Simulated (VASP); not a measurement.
# Ge in VASP: further runs

Ge is run at these levels: r2SCAN; tasks: single point.

All numbers are computed with VASP 6.6.1; they aren't measurements. Logs are shortened: lines on timing, memory, paths and dates and some standing lists are left out, and cuts for length are marked.

## Step 1: The cell of the first run

The structure is orthorhombic, space group Fmm2 (No. 42). The conventional cell has a = 5.261 Å, b = 5.771 Å, c = 10.231 Å, α = 90.00°, β = 90.00°, γ = 90.00°. Within 3.5 Å of Ge (site symmetry mm2) lie 8 Ge at 2.69 to 3.08 Å. Within 3.5 Å of Ge (site symmetry mm2) lie 8 Ge at 2.69 to 3.17 Å. Ge (site symmetry m) has 8 Ge at 2.61 to 3.17 Å within 3.4 Å.

## Step 2: Single point, r2SCAN

Input file POSCAR:

```
Ge
1.0
    0.0000000000      2.8857400000      5.1156650000
    2.6304970000      0.0000000000      5.1156650000
    2.6304970000      2.8857400000      0.0000000000
Ge
4
Direct
    0.7720930996      0.7720930996      0.2279069004
    0.2181330000      0.2181330000      0.7818670000
    0.2735100000      0.7264900000      0.2735100000
    0.7264900000      0.2735100000      0.7264900000
```

Input file INCAR.step1:

```
SYSTEM = Ge
  ALGO = Normal
  EDIFF = 1E-4
  ENCUT = 520
  GGA = PE
  ISMEAR = -1
  LASPH = .True.
  LCHARG = .False.
  LREAL = .False.
  LWAVE = .True.
  NBANDS = 36
  NELM = 100
  PREC = Accurate
  SIGMA = 0.1
```

Input file INCAR.step2:

```
SYSTEM = Ge
  ALGO = Normal
  EDIFF = 1E-6
  ENCUT = 520
  ISIF = 2
  ISMEAR = -1
  ISTART = 1
  LASPH = .True.
  LCHARG = .False.
  LMIXTAU = .True.
  LREAL = .False.
  LWAVE = .False.
  METAGGA = R2SCAN
  NBANDS = 36
  NELM = 100
  PREC = Accurate
  SIGMA = 0.1
```

Input file KPOINTS:

```
k-points
0
Gamma
  6 6 6
  0 0 0
```

Potentials or basis: VASP PAW PBE potentials, release 64 (Ge_d).

Launch:

```sh
> cat potpaw_PBE.64/Ge_d/POTCAR > POTCAR
> cp INCAR.step1 INCAR
> mpirun -np 1 vasp_std > vasp.out
> cp INCAR.step2 INCAR
> mpirun -np 1 vasp_std > vasp.out
```

OUTCAR:

```text
SYSTEM = Ge
   EDIFF = 1E-6
   ENCUT = 520
   ISIF = 2
   ISMEAR = -1
   ISTART = 1
   LASPH = .True.
   LREAL = .False.
   METAGGA = R2SCAN
   NELM = 100
   PREC = Accurate

 ion  position               nearest neighbor table
   1  0.772  0.772  0.228-   2 2.69   2 2.69   3 2.82   4 2.82
   2  0.218  0.218  0.782-   1 2.69   1 2.69   3 2.73   4 2.73
   3  0.274  0.726  0.274-   4 2.61   4 2.64   4 2.64   2 2.73   1 2.82
   4  0.726  0.274  0.726-   3 2.61   3 2.64   3 2.64   2 2.73   1 2.82

  LATTYP: Found a face centered orthorhombic cell.
 ALAT       =     5.2609940000
 B/A-ratio  =     1.0970322338
 C/A-ratio  =     1.9447522654

  Lattice vectors:

 A1 = (   0.0000000000,   2.8857400000,   5.1156650000)
 A2 = (   2.6304970000,   0.0000000000,   5.1156650000)
 A3 = (   2.6304970000,   2.8857400000,   0.0000000000)

Analysis of symmetry for initial positions (statically):
=====================================================================
 Subroutine PRICEL returns:
 Original cell was already a primitive cell.

 Routine SETGRP: Setting up the symmetry group for a
 face centered orthorhombic supercell.

 Subroutine GETGRP returns: Found  4 space group operations
 (whereof  4 operations were pure point group operations)
 out of a pool of  8 trial point group operations.

The static configuration has the point symmetry C_2v.

Analysis of symmetry for dynamics (positions and initial velocities):
=====================================================================
 Subroutine PRICEL returns:
 Original cell was already a primitive cell.

 Routine SETGRP: Setting up the symmetry group for a
 face centered orthorhombic supercell.

 Subroutine GETGRP returns: Found  4 space group operations
 (whereof  4 operations were pure point group operations)
 out of a pool of  8 trial point group operations.

The dynamic configuration has the point symmetry C_2v.

 Subroutine INISYM returns: Found  4 space group operations
 (whereof  4 operations are pure point group operations),
 and found     1 'primitive' translations

----------------------------------------------------------------------------------------

                                     Primitive cell

  volume of cell :      77.6653

  direct lattice vectors                    reciprocal lattice vectors
     0.000000000  2.885740000  5.115665000    -0.190078149  0.173265783  0.097739004
     2.630497000  0.000000000  5.115665000     0.190078149 -0.173265783  0.097739004
     2.630497000  2.885740000  0.000000000     0.190078149  0.173265783 -0.097739004

  length of vectors
     5.873459265  5.752351072  3.904741965     0.275142957  0.275142957  0.275142957

  position of ions in fractional coordinates (direct lattice)
     0.772093100  0.772093100  0.227906900
     0.218133000  0.218133000  0.781867000
     0.273510000  0.726490000  0.273510000
     0.726490000  0.273510000  0.726490000

  ion indices of the primitive-cell ions
   primitive index   ion index
                 1           1
                 2           2
                 3           3
                 4           4

----------------------------------------------------------------------------------------

 KPOINTS: k-points

Automatic generation of k-mesh.
 Grid dimensions read from file:
 generate k-points for:    6    6    6

 Generating k-lattice:

  Cartesian coordinates                     Fractional coordinates (reciprocal lattice)
    -0.031679691  0.028877630  0.016289834     0.166666667 -0.000000000 -0.000000000
     0.031679691 -0.028877630  0.016289834     0.000000000  0.166666667  0.000000000
     0.031679691  0.028877630 -0.016289834    -0.000000000  0.000000000  0.166666667

  Length of vectors
     0.045857160  0.045857160  0.045857160

  Shift w.r.t. Gamma in fractional coordinates (k-lattice)
     0.000000000  0.000000000  0.000000000

 Subroutine IBZKPT returns following result:
 ===========================================

 Found     46 irreducible k-points:

 Following reciprocal coordinates:
            Coordinates               Weight
  0.000000  0.000000  0.000000      1.000000
  0.166667  0.000000 -0.000000      8.000000
  0.333333  0.000000  0.000000      8.000000
  0.500000  0.000000  0.000000      4.000000
  0.166667  0.166667  0.000000      2.000000
  0.333333  0.166667  0.000000      8.000000
[... 16 lines left out ...]
 -0.166667  0.166667  0.166667      8.000000
  0.500000  0.333333  0.166667      4.000000
 [... further k-points ...]
   k-points           NKPTS =     46   k-points in BZ     NKDIM =     46   number of bands    NBANDS=     36
   number of dos      NEDOS =    301   number of ions     NIONS =      4
   total plane-waves  NPLWV =  69120
   dimension x,y,z NGX =    48 NGY =   48 NGZ =   30
   dimension x,y,z NGXF=    96 NGYF=   96 NGZF=   60
   ions per type =               4
   NGX,Y,Z   is equivalent  to a cutoff of  13.59, 13.87, 12.77 a.u.
   NGXF,Y,Z  is equivalent  to a cutoff of  27.17, 27.74, 25.55 a.u.
 SYSTEM =  Ge
   PREC   = accura    normal or accurate (medium, high low for compatibility)
   ISTART =      1    job   : 0-new  1-cont  2-samecut
   ICHARG =      0    charge: 1-file 2-atom 10-const
   ISPIN  =      1    spin polarized calculation?
   LNONCOLLINEAR =      F non collinear calculations
   LSORBIT =      F    spin-orbit coupling
   LASPH  =      T    aspherical Exc in radial PAW
   ENCUT  =  520.0 eV  38.22 Ry    6.18 a.u.  10.92 10.70  7.26*2*pi/ulx,y,z
   NELM   =    100;   NELMIN=  2; NELMDL=  0     # of ELM steps
   EDIFF  = 0.1E-05   stopping-criterion for ELM
   LREAL  =      F    real-space projection
   EDIFFG = 0.1E-04   stopping-criterion for IOM
   NSW    =      0    number of steps for IOM
   IBRION =     -1    ionic relax: 0-MD 1-quasi-New 2-CG
   NFREE  =      0    steps in history (QN), initial steepest desc. (CG)
   ISIF   =      2    stress and relaxation
   ISYM   =      2    0-nonsym 1-usesym 2-fastsym
   POTIM  = 0.5000    time-step for ionic-motion
   TEBEG  =    0.0;   TEEND  =   0.0 temperature during run
   PSTRESS=    0.0 pullay stress
   NELECT =      56.0000    total number of electrons
   NUPDOWN=      -1.0000    fix difference up-down
   EMIN   =  10.00;   EMAX   =-10.00  energy-range for DOS
   EFERMI =   0.00;   METHOD = LEGACY
   ISMEAR =    -1;   SIGMA  =   0.10  broadening in eV -4-tet -1-fermi 0-gaus
   EFERMI_NEDOS =   21; number of points for ismear=-14 and -15
   IALGO  =     38    algorithm
   IMIX   =      4    mixing-type and parameters
     AMIX     =   0.40;   BMIX     =  1.00
     AMIX_MAG =   1.60;   BMIX_MAG =  1.00
  volume/ion in A,a.u.               =      19.42       131.03
  Fermi-wavevector in a.u.,A,eV,Ry     =   1.468008  2.774133 29.321208  2.155048
  Thomas-Fermi vector in A             =   2.583557
   LORBIT       =      0    0 simple, 1 ext, 2 COOP (PROOUT), +10 PAW based schemes
   METAGGA = R2SCAN    functional components
   LHFCALC =     F    Hartree Fock is set to
   AEXX    =    0.0000 exact exchange contribution
   IVDW    =     0    specifies the selected vdW correction
   LEPSILON=     F    determine dielectric tensor
   LRPA    =     F    only Hartree local field effects (RPA)
 non-spin polarized calculation
  energy-cutoff  :      520.00
  volume of cell :       77.67
 maximum number of plane-waves:      2116
 NGX is ok and might be reduce to    48

 number of electron      55.9999994 magnetization

 Free energy of the ion-electron system (eV)
  ---------------------------------------------------
  ext. energy  EPLUGINS =         0.00000000
  ---------------------------------------------------
  free energy    TOTEN  =       -54.00499012 eV

  energy without entropy =      -53.95480222  energy(sigma->0) =      -53.97989617

 E-fermi :   6.2160     XC(G=0): -12.1095

 val. band max:        6.2146147362   @ k =   0.5000   0.0000   0.1667
 cond. band min:       6.2381092506   @ k =  -0.3333   0.3333   0.1667
 fundamental gap:      0.0234945144
 Fermi energy:         6.2159961523

 k-point     1 :       0.0000    0.0000    0.0000
  band No.  band energies     occupation
      1     -19.3025      2.00000
      2     -19.2568      2.00000
      3     -19.2145      2.00000
      4     -19.2015      2.00000
      5     -19.1980      2.00000
      6     -19.1955      2.00000
[... 28 lines left out ...]
     35      13.8153      0.00000
     36      13.8756      0.00000

 k-point     2 :       0.1667    0.0000   -0.0000
  band No.  band energies     occupation
      1     -19.2852      2.00000
      2     -19.2464      2.00000
      3     -19.2140      2.00000
      4     -19.2043      2.00000
      5     -19.1922      2.00000
      6     -19.1891      2.00000
[... 28 lines left out ...]
     35      12.9856      0.00000
     36      13.5061      0.00000

 k-point     3 :       0.3333    0.0000    0.0000
  band No.  band energies     occupation
      1     -19.2394      2.00000
      2     -19.2200      2.00000
      3     -19.2168      2.00000
      4     -19.2033      2.00000
      5     -19.1813      2.00000
      6     -19.1744      2.00000
[... 28 lines left out ...]
     35      13.0161      0.00000
     36      13.2341      0.00000
[... 742 lines left out ...]
 k-point    23 :      -0.1667    0.1667    0.1667
  band No.  band energies     occupation
      1     -19.2338      2.00000
      2     -19.2261      2.00000
      3     -19.2150      2.00000
      4     -19.1949      2.00000
      5     -19.1872      2.00000
      6     -19.1659      2.00000
[... 28 lines left out ...]
     35      13.8440      0.00000
     36      14.2002      0.00000

 k-point    24 :       0.5000    0.3333    0.1667
  band No.  band energies     occupation
      1     -19.2833      2.00000
      2     -19.2339      2.00000
      3     -19.2133      2.00000
      4     -19.2085      2.00000
      5     -19.1864      2.00000
      6     -19.1764      2.00000
[... 28 lines left out ...]
     35      12.9393      0.00000
     36      13.2815      0.00000

 [... further k-points ...]

------------------------ aborting loop because EDIFF is reached ----------------------------------------

  FORCE on cell =-STRESS in cart. coord.  units (eV):
  Direction    XX          YY          ZZ          XY          YZ          ZX
  --------------------------------------------------------------------------------------
  -------------------------------------------------------------------------------------
  Total       -0.5029186     -1.1533070     -1.7055274      0.0000000      0.0000000      0.0000000
  in kB      -10.3748342    -23.7918600    -35.1837542      0.0000000      0.0000000      0.0000000
  external PRESSURE =     -23.1168161 kB  Pullay stress =       0.0000000 kB

 VOLUME and BASIS-vectors are now :
 -----------------------------------------------------------------------------
  energy-cutoff  :      520.00
  volume of cell :       77.67
      direct lattice vectors                 reciprocal lattice vectors
     0.000000000  2.885740000  5.115665000    -0.190078149  0.173265783  0.097739004
     2.630497000  0.000000000  5.115665000     0.190078149 -0.173265783  0.097739004
     2.630497000  2.885740000  0.000000000     0.190078149  0.173265783 -0.097739004

 POSITION                                       TOTAL-FORCE (eV/Angst)
 -----------------------------------------------------------------------------------
      2.63050      2.88574      7.89954         0.000000      0.000000      0.212899
      2.63050      2.88574      2.23179         0.000000      0.000000     -0.009896
      2.63050      1.57856      5.11566         0.000000     -0.056454     -0.101502
      2.63050      4.19292      5.11566         0.000000      0.056454     -0.101502
 -----------------------------------------------------------------------------------
    total drift:                               -0.000014      0.000023      0.003646

  FREE ENERGIE OF THE ION-ELECTRON SYSTEM (eV)
  ---------------------------------------------------
  free  energy   TOTEN  =       -54.0049901237 eV

  energy  without entropy=      -53.9548022215  energy(sigma->0) =      -53.97989617
```

Run time: 15 min. Hardware: 1 thread of Intel Xeon Platinum 8259CL at 2.50GHz (Skylake/Cascade Lake), shared host; peak memory 0.31 GiB.

What came out:

- Free energy: -54.0050 eV
- Pressure: -2.3 GPa
- Largest force: 0.213 eV/Å
- Band gap on the k mesh: zero (bands 28 and 29 overlap by 3.65 eV)

Forces on the atoms (eV/Å):
```
Ge   0.000  0.000  0.213
Ge   0.000  0.000 -0.010
Ge   0.000 -0.056 -0.102
Ge   0.000  0.056 -0.102
```

Levels at points of the mesh, in eV from the Fermi level:
```
           k point  band 24  band 25  band 26  band 27  band 28  band 29  band 30  band 31  band 32  band 33
(0.00, 0.00, 0.00)    -3.81    -3.16    -2.45    -2.15    -2.07    -1.88     3.45     4.14     4.28     6.56
(0.50, 0.00, 0.00)    -7.44    -1.98    -1.71    -0.82     0.73     0.91     1.27     2.52     2.64     3.68
(0.50, 0.50, 0.00)    -4.64    -2.30    -2.08    -0.13     0.54     0.97     1.13     2.19     2.77     5.34
(0.50, 0.00, 0.50)    -7.62    -4.80    -4.34    -3.29    -2.88    -1.17    -0.87     3.83     4.87     7.78
(0.00, 0.50, 0.50)    -6.32    -5.95    -5.53    -3.57    -2.27    -2.12     3.37     3.88     4.09     6.51
```

Caveat: the PAW data sets were made with another functional, which shifts forces and pressure a little.

## Step 3: Single point, r2SCAN

Edit POSCAR of step 2 so:

```diff
@@ -8,3 +8,3 @@
 Direct
-    0.7720930996      0.7720930996      0.2279069004
+    0.7769800498      0.7769800498      0.2230199502
     0.2181330000      0.2181330000      0.7818670000
```

Input file INCAR.step1:

```
SYSTEM = Ge
PREC = Accurate
ENCUT = 520
ISMEAR = -1
SIGMA = 0.1
LREAL = .FALSE.
LASPH = .TRUE.
NELM = 80
NBANDS = 36
GGA = PE
ALGO = Normal
EDIFF = 1E-4
LWAVE = .TRUE.
LCHARG = .FALSE.
```

Input file INCAR.step2:

```
SYSTEM = Ge
PREC = Accurate
ENCUT = 520
EDIFF = 1E-6
ISMEAR = -1
SIGMA = 0.1
LREAL = .FALSE.
LASPH = .TRUE.
NELM = 80
ALGO = Normal
ISIF = 2
LWAVE = .FALSE.
LCHARG = .FALSE.
METAGGA = R2SCAN
LMIXTAU = .TRUE.
NBANDS = 36
ISTART = 1
```

Input file KPOINTS:

```
Automatic mesh
0
G
  6 6 6
  0 0 0
```

Potentials or basis: VASP PAW PBE potentials, release 64 (Ge_d).

Launch:

```sh
> cat potpaw_PBE.64/Ge_d/POTCAR > POTCAR
> cp INCAR.step1 INCAR
> mpirun -np 1 vasp_std > vasp.out
> cp INCAR.step2 INCAR
> mpirun -np 1 vasp_std > vasp.out
```

It took 16 min on 1 thread of Intel Xeon Platinum 8259CL at 2.50GHz (Skylake/Cascade Lake), shared host; peak memory 0.31 GiB.

The run converged. Its results:

- Free energy: -54.0139 eV
- Pressure: -2.3 GPa
- Largest force: 0.143 eV/Å
- Band gap on the k mesh: zero (bands 28 and 29 overlap by 3.57 eV)

Forces on the atoms (eV/Å):
```
Ge   0.000  0.000  0.143
Ge   0.000  0.000 -0.032
Ge   0.000 -0.043 -0.055
Ge   0.000  0.043 -0.055
```

Stress tensor (GPa, compression positive):
```
-1.24  0.00  0.00
 0.00 -2.50  0.00
 0.00  0.00 -3.23
```

Levels at points of the mesh, in eV from the Fermi level:
| k point | band 26 | band 27 | band 28 | band 29 | band 30 | band 31 |
| --- | --- | --- | --- | --- | --- | --- |
| (0.00, 0.00, 0.00) | -2.52 | -2.17 | -2.07 | -1.83 | 3.38 | 4.15 |
| (0.50, 0.00, 0.00) | -1.73 | -0.88 | 0.73 | 0.94 | 1.26 | 2.53 |
| (0.50, 0.50, 0.00) | -2.04 | -0.21 | 0.54 | 1.05 | 1.19 | 2.08 |
| (0.50, 0.00, 0.50) | -4.33 | -3.31 | -2.82 | -1.24 | -0.85 | 3.79 |
| (0.00, 0.50, 0.50) | -5.52 | -3.56 | -2.27 | -2.08 | 3.27 | 3.90 |

Caveat: the PAW data sets were made with another functional, which shifts forces and pressure a little.

(Continued in part 2 of 3.)

The gap in the log of VASP goes by the Fermi energy; the results here count the filled bands.